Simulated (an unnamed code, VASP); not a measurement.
# Two plane-wave programs on Ge

INCAR

```
  PREC = Accurate
  ENCUT = 520
  EDIFF = 1E-6
  ISMEAR = 0
  SIGMA = 0.15
  LREAL = F
  LASPH = T
  NELM = 80
  ALGO = Normal
  ISIF = 2
  LWAVE = F
  LCHARG = T
  GGA = PS
  LELF = T
  LVHAR = T
  NBANDS = 21
```

KPOINTS

```
Automatic mesh
0
Gamma
  22 22 22
```

File POSCAR:

```
Ge
1.0
   -2.3589027920      2.3589027920      1.6645118952
    2.3589027920     -2.3589027920      1.6645118952
    2.3589027920      2.3589027920     -1.6645118952
Ge
2
Direct
    0.2500000000      0.7500000000      0.5000000000
    0.5000000000      0.5000000000      0.0000000000
```

Input for the unnamed code:

```yaml
crystal:
  lattice:
    - [-2.358902792, 2.358902792, 1.6645118952]
    - [2.358902792, -2.358902792, 1.6645118952]
    - [2.358902792, 2.358902792, -1.6645118952]
  atoms:
    - { symbol: Ge, position: [0.25, 0.75, 0.5] }
    - { symbol: Ge, position: [0.5, 0.5, 0.0] }
basis:
  ecutwfc: 420
kpoints:
  mp_grid: { grid: [22, 22, 22] }
hamiltonian:
  xc: pbesol
scf:
  occupations: { method: gaussian, width: 0.15 }
output:
  forces: true
  stress: true
  eigenvalues: true
  write_density: true
  write_potential: true
  elf: true
  volumetric_format: npy
```

Alike in both runs: task single point; functional PBEsol; k mesh 22 × 22 × 22; occupations gaussian, width 0.15 eV; no spin polarisation.

|  | VASP | unnamed code |
| --- | --- | --- |
| version | VASP 6.6.1 | unnamed code |
| potentials or method | VASP PAW PBE potentials, release 64 (Ge_d) | scalar-relativistic, plane waves, PAW |
| plane-wave cutoff (eV) | 520 | 420 |
| valence electrons in the cell | 28 | 28 |

```csv
,VASP,unnamed code,unnamed code less VASP
gap on the k mesh at the Fermi level (eV),none,none,-
pressure (GPa),4.3,4.5,+0.20
"traceless stress, the component that is largest in VASP (GPa)",-5.81,-5.85,-0.040
```

VASP's potentials were made for PBE, not for PBEsol. A gap of «none» marks a metal or a gap that the smearing closes.

How long it took:

|  | unnamed code | VASP |
| --- | --- | --- |
| wall time | 22 s | not given |
| run on | 1 thread | 1 core |
| processor | Intel Xeon Platinum 8488C (Sapphire Rapids) | Intel Xeon 8259CL |
| launch command | `dft run input.yaml --threads 1 --pin off --max-ram 2560MiB --backend cpu --events-out ev --progress --plain --runs-dir out` | `mpirun -np 1 vasp_std > vasp.out` |

Each time is that of a single run on a host shared with other jobs, which can slow it. A run may also have computed things that aren't shown. The unnamed code was a development build. These times show the scale of the cost.
